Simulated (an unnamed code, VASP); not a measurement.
## Cu: VASP beside the unnamed code

```
Cu
1.0
     0.01341    1.78844    1.78844
     1.78844    0.01341    1.78844
     1.80185    1.80185    0.00000
Cu
1
Cartesian
  0.0000 0.0000 0.0000
```

Change from the starting cell: strain +0.0150 x Voigt [0, 0, 0, 0, 0, 1], atoms carried along.

Alike in both runs: task single point; functional r2SCAN; k mesh 28 × 28 × 28; occupations gaussian, width 0.15 eV; no spin polarisation.

|  | VASP | unnamed code |
| --- | --- | --- |
| version | VASP 6.6.1 | unnamed code |
| potentials or method | VASP PAW PBE potentials, release 64 (Cu) | scalar-relativistic, plane waves, PAW |
| plane-wave cutoff (eV) | 520 | 500 |
| valence electrons in the cell | 11 | 19 |

The unnamed code gave:

| Quantity | Value |
| --- | --- |
| gap on the k mesh at the Fermi level (eV) | none |
| pressure (GPa) | 0.0 |
| traceless stress, the component that is largest in VASP (GPa) | -1.46 |

What did VASP give for the same quantities?

gap on the k mesh at the Fermi level (eV): none; pressure (GPa): 0.6; traceless stress, the component that is largest in VASP (GPa): -1.46.

VASP's potentials were made for PBE, not for r2SCAN. A gap of «none» marks a metal or a gap that the smearing closes. VASP's potentials hold 11 valence electrons a cell and the unnamed code's 19, so a difference there can come from the potentials and not from the codes.

Run times:

|  | VASP | unnamed code |
| --- | --- | --- |
| wall time | not given | 116 s |
| run on | 1 core | 1 thread |
| processor | virtual AMD Turin | Intel Xeon at 2.5 GHz (Skylake/Cascade Lake) |
| launch command | `mpirun -np 1 vasp_std > vasp.out` | `dft run input.yaml --threads 1 --pin off --max-ram 2560MiB --backend cpu --events-out ev --progress --plain --runs-dir out` |

Each time is that of a single run on a host shared with other jobs, which can slow it. A time includes anything else that the run computed. The unnamed code was a development build.
